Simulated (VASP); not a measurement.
# CsBr (Fm-3m) in VASP: single point with PBE

Aim: the single point of CsBr with PBE.

Everything below comes from runs of VASP 6.6.1. Logs are shortened: lines on timing, memory, paths and dates and some standing lists are left out, and cuts for length are marked.

## (1) The cell of the first run

It takes space group Fm-3m (No. 225, cubic). The conventional cell has a = 6.821 Å, b = 6.821 Å, c = 6.821 Å, α = 90.00°, β = 90.00°, γ = 90.00°. Cs (site symmetry m-3m) has 6 Br at 3.41 Å within 4.5 Å. Br (site symmetry m-3m) has 6 Cs at 3.41 Å within 4.5 Å.

## (2) Single point, PBE

The input, POSCAR:

```
CsBr
1.0
    0.0000000000      3.4104400000      3.4104400000
    3.4104400000      0.0000000000      3.4104400000
    3.4104400000      3.4104400000      0.0000000000
Cs Br
1 1
Direct
    0.0000000000      0.0000000000      0.0000000000
    0.5000000000      0.5000000000      0.5000000000
```

The input, INCAR.step1:

```
SYSTEM = CsBr
PREC = Accurate ; ENCUT = 400
EDIFF = 1E-6 ; ISMEAR = -1
SIGMA = 0.1 ; LREAL = .FALSE.
LASPH = .TRUE. ; NELM = 120
ALGO = Normal ; ISIF = 2
LWAVE = .FALSE. ; LCHARG = .TRUE.
GGA = PE ; NBANDS = 15
GGA_COMPAT = .FALSE. ; NEDOS = 2001
LORBIT = 11
```

The input, KPOINTS.step1:

```
Automatic mesh
0
G
  7 7 7
  0 0 0
```

The input, INCAR.step2:

```
SYSTEM = CsBr
PREC = Accurate ; ENCUT = 400
EDIFF = 1E-6 ; ISMEAR = -5
SIGMA = 0.1 ; LREAL = .FALSE.
LASPH = .TRUE. ; NELM = 120
ALGO = Normal ; ISIF = 2
LWAVE = .FALSE. ; LCHARG = .FALSE.
GGA = PE ; LORBIT = 11
NEDOS = 2001 ; ICHARG = 11
GGA_COMPAT = .FALSE.
```

The input, KPOINTS.step2:

```
Automatic mesh
0
G
  11 11 11
  0 0 0
```

Potentials or basis: VASP PAW PBE potentials, release 64 (Cs_sv, Br).

Started as:

```console
$ cat potpaw_PBE.64/Cs_sv/POTCAR potpaw_PBE.64/Br/POTCAR > POTCAR
$ cp INCAR.step1 INCAR
$ cp KPOINTS.step1 KPOINTS
$ mpirun -np 1 vasp_std > vasp.out
$ cp INCAR.step2 INCAR
$ cp KPOINTS.step2 KPOINTS
$ mpirun -np 1 vasp_std > vasp.out
```

OUTCAR:

```text
SYSTEM = CsBr
   PREC = Accurate
   ENCUT = 400
   EDIFF = 1E-6
   ISMEAR = -5
   LREAL = .FALSE.
   LASPH = .TRUE.
   NELM = 120
   ISIF = 2
   GGA = PE
   LORBIT = 11
   ICHARG = 11

 ion  position               nearest neighbor table
   1  0.000  0.000  0.000-
   2  0.500  0.500  0.500-

  LATTYP: Found a face centered cubic cell.
 ALAT       =     6.8208800000

  Lattice vectors:

 A1 = (   0.0000000000,   3.4104400000,   3.4104400000)
 A2 = (   3.4104400000,   0.0000000000,   3.4104400000)
 A3 = (   3.4104400000,   3.4104400000,   0.0000000000)

Analysis of symmetry for initial positions (statically):
=====================================================================
 Subroutine PRICEL returns:
 Original cell was already a primitive cell.

 Routine SETGRP: Setting up the symmetry group for a
 face centered cubic supercell.

 Subroutine GETGRP returns: Found 48 space group operations
 (whereof 48 operations were pure point group operations)
 out of a pool of 48 trial point group operations.

The static configuration has the point symmetry O_h .

Analysis of symmetry for dynamics (positions and initial velocities):
=====================================================================
 Subroutine PRICEL returns:
 Original cell was already a primitive cell.

 Routine SETGRP: Setting up the symmetry group for a
 face centered cubic supercell.

 Subroutine GETGRP returns: Found 48 space group operations
 (whereof 48 operations were pure point group operations)
 out of a pool of 48 trial point group operations.

The dynamic configuration has the point symmetry O_h .

 Subroutine INISYM returns: Found 48 space group operations
 (whereof 48 operations are pure point group operations),
 and found     1 'primitive' translations

----------------------------------------------------------------------------------------

                                     Primitive cell

  volume of cell :      79.3343

  direct lattice vectors                    reciprocal lattice vectors
     0.000000000  3.410440000  3.410440000    -0.146608649  0.146608649  0.146608649
     3.410440000  0.000000000  3.410440000     0.146608649 -0.146608649  0.146608649
     3.410440000  3.410440000  0.000000000     0.146608649  0.146608649 -0.146608649

  length of vectors
     4.823090502  4.823090502  4.823090502     0.253933628  0.253933628  0.253933628

  position of ions in fractional coordinates (direct lattice)
     0.000000000  0.000000000  0.000000000
     0.500000000  0.500000000  0.500000000

  ion indices of the primitive-cell ions
[... 89 lines left out ...]
   NUPDOWN=      -1.0000    fix difference up-down
   EMIN   =  10.00;   EMAX   =-10.00  energy-range for DOS
   EFERMI =   0.00;   METHOD = LEGACY
   ISMEAR =    -5;   SIGMA  =   0.10  broadening in eV -4-tet -1-fermi 0-gaus
   EFERMI_NEDOS =   21; number of points for ismear=-14 and -15
   IALGO  =     38    algorithm
   IMIX   =      4    mixing-type and parameters
     AMIX     =   0.40;   BMIX     =  1.00
     AMIX_MAG =   1.60;   BMIX_MAG =  1.00
  volume/ion in A,a.u.               =      39.67       267.69
  Fermi-wavevector in a.u.,A,eV,Ry     =   0.960051  1.814234 12.540468  0.921698
  Thomas-Fermi vector in A             =   2.089301
   LORBIT       =     11    0 simple, 1 ext, 2 COOP (PROOUT), +10 PAW based schemes
   GGA     = PE    functional components
   LHFCALC =     F    Hartree Fock is set to
   AEXX    =    0.0000 exact exchange contribution
   IVDW    =     0    specifies the selected vdW correction
   LEPSILON=     F    determine dielectric tensor
   LRPA    =     F    only Hartree local field effects (RPA)
 non-spin polarized calculation
 Fermi weights with tetrahedron method with Bloechl corrections
  energy-cutoff  :      400.00
  volume of cell :       79.33
 maximum number of plane-waves:      1459

 number of electron      15.9999997 magnetization

 Free energy of the ion-electron system (eV)
  ---------------------------------------------------
  ext. energy  EPLUGINS =         0.00000000
  ---------------------------------------------------
  free energy    TOTEN  =        -5.85381586 eV

  energy without entropy =       -5.85381586  energy(sigma->0) =       -5.85381586

 E-fermi :  -0.6010     XC(G=0):  -7.8746

 val. band max:       -0.6095261932   @ k =  -0.4545   0.4545   0.0000
 cond. band min:       4.1596201934   @ k =   0.4545   0.4545   0.0000
 fundamental gap:      4.7691463866
 Fermi energy:        -0.6009648223

 k-point     1 :       0.0000    0.0000    0.0000
  band No.  band energies     occupation
      1     -19.6908      2.00000
      2     -12.8838      2.00000
      3      -6.4445      2.00000
      4      -6.4445      2.00000
      5      -6.4445      2.00000
      6      -0.6828      2.00000
      7      -0.6828      2.00000
      8      -0.6828      2.00000
      9       4.2314      0.00000
     10       5.7960      0.00000
     11       5.7960      0.00000
     12       5.7960      0.00000
[... 331 lines left out ...]
 k-point    24 :      -0.1818    0.1818    0.0000
  band No.  band energies     occupation
      1     -19.6508      2.00000
      2     -12.9572      2.00000
      3      -6.6033      2.00000
      4      -6.4354      2.00000
      5      -6.4125      2.00000
      6      -1.4226      2.00000
      7      -1.1735      2.00000
      8      -0.7110      2.00000
      9       5.6612      0.00000
     10       5.8123      0.00000
     11       6.5444      0.00000
     12       7.4355      0.00000

 [... further k-points ...]
[... 5 lines left out ...]
  --------------------------------------------------------------------------------------
  -------------------------------------------------------------------------------------
  Total        2.3129322      2.3129322      2.3129322      0.0000000      0.0000000      0.0000000
  in kB       46.7102564     46.7102564     46.7102564      0.0000000      0.0000000      0.0000000
  external PRESSURE =      46.7102564 kB  Pullay stress =       0.0000000 kB

 VOLUME and BASIS-vectors are now :
 -----------------------------------------------------------------------------
  energy-cutoff  :      400.00
  volume of cell :       79.33
      direct lattice vectors                 reciprocal lattice vectors
     0.000000000  3.410440000  3.410440000    -0.146608649  0.146608649  0.146608649
     3.410440000  0.000000000  3.410440000     0.146608649 -0.146608649  0.146608649
     3.410440000  3.410440000  0.000000000     0.146608649  0.146608649 -0.146608649

 POSITION                                       TOTAL-FORCE (eV/Angst)
 -----------------------------------------------------------------------------------
      0.00000      0.00000      0.00000        -0.000000      0.000000      0.000000
      3.41044      3.41044      3.41044         0.000000     -0.000000     -0.000000
 -----------------------------------------------------------------------------------
    total drift:                                0.000000     -0.000000     -0.000000

  FREE ENERGIE OF THE ION-ELECTRON SYSTEM (eV)
  ---------------------------------------------------
  free  energy   TOTEN  =        -5.8538158570 eV

  energy  without entropy=       -5.8538158570  energy(sigma->0) =       -5.85381586

 total charge

# of ion       s       p       d       tot
------------------------------------------
    1        1.849   4.717   0.048   6.613
    2        1.605   3.321   0.003   4.929
--------------------------------------------------
tot          3.453   8.038   0.051  11.542
```

OUTCAR.step1:

```text
SYSTEM = CsBr
   PREC = Accurate
   ENCUT = 400
   EDIFF = 1E-6
   ISMEAR = -1
   LREAL = .FALSE.
   LASPH = .TRUE.
   NELM = 120
   ISIF = 2
   GGA = PE
   LORBIT = 11

 ion  position               nearest neighbor table
[... 572 lines left out ...]

  FREE ENERGIE OF THE ION-ELECTRON SYSTEM (eV)
  ---------------------------------------------------
  free  energy   TOTEN  =        -5.8538176092 eV

  energy  without entropy=       -5.8538176089  energy(sigma->0) =       -5.85381761

 total charge

# of ion       s       p       d       tot
------------------------------------------
    1        1.849   4.717   0.048   6.613
    2        1.605   3.321   0.003   4.929
--------------------------------------------------
tot          3.453   8.038   0.051  11.542
```

OSZICAR.step1:

```text
N       E                     dE             d eps       ncg     rms          rms(c)
DAV:   1     0.827706995622E+02    0.82771E+02   -0.55513E+03   600   0.736E+02
DAV:   2     0.138452847833E+00   -0.82632E+02   -0.73945E+02   905   0.145E+02
DAV:   3    -0.603581145054E+01   -0.61743E+01   -0.61517E+01   740   0.430E+01
DAV:   4    -0.608564805530E+01   -0.49837E-01   -0.49833E-01   726   0.470E+00
DAV:   5    -0.608594465734E+01   -0.29660E-03   -0.29660E-03   761   0.370E-01    0.211E+00
DAV:   6    -0.585605617643E+01    0.22989E+00   -0.26859E-01   726   0.269E+00    0.118E+00
DAV:   7    -0.584028329971E+01    0.15773E-01   -0.14884E-01   754   0.188E+00    0.677E-01
DAV:   8    -0.585300112508E+01   -0.12718E-01   -0.14864E-02   642   0.752E-01    0.123E-01
DAV:   9    -0.585337520624E+01   -0.37408E-03   -0.14165E-03   796   0.211E-01    0.768E-02
DAV:  10    -0.585380608326E+01   -0.43088E-03   -0.64811E-04   642   0.134E-01    0.345E-02
DAV:  11    -0.585381343201E+01   -0.73488E-05   -0.75305E-05   733   0.480E-02    0.656E-03
DAV:  12    -0.585381764684E+01   -0.42148E-05   -0.97712E-06   642   0.206E-02    0.358E-03
DAV:  13    -0.585381760915E+01    0.37689E-07   -0.10532E-06   699   0.520E-03
   1 F= -.58538176E+01 E0= -.58538176E+01  d E =-.231094E-09
```

Run time: 27 s. Hardware: 1 thread of Intel Xeon Platinum 8375C at 2.90GHz (Ice Lake), shared host; peak memory 0.18 GiB.

What came out:

* Valence electrons inside the program's atomic spheres: Cs 6.61; Br 4.93

Caveat: spin-orbit coupling is left out, which moves the levels of the heavy elements.
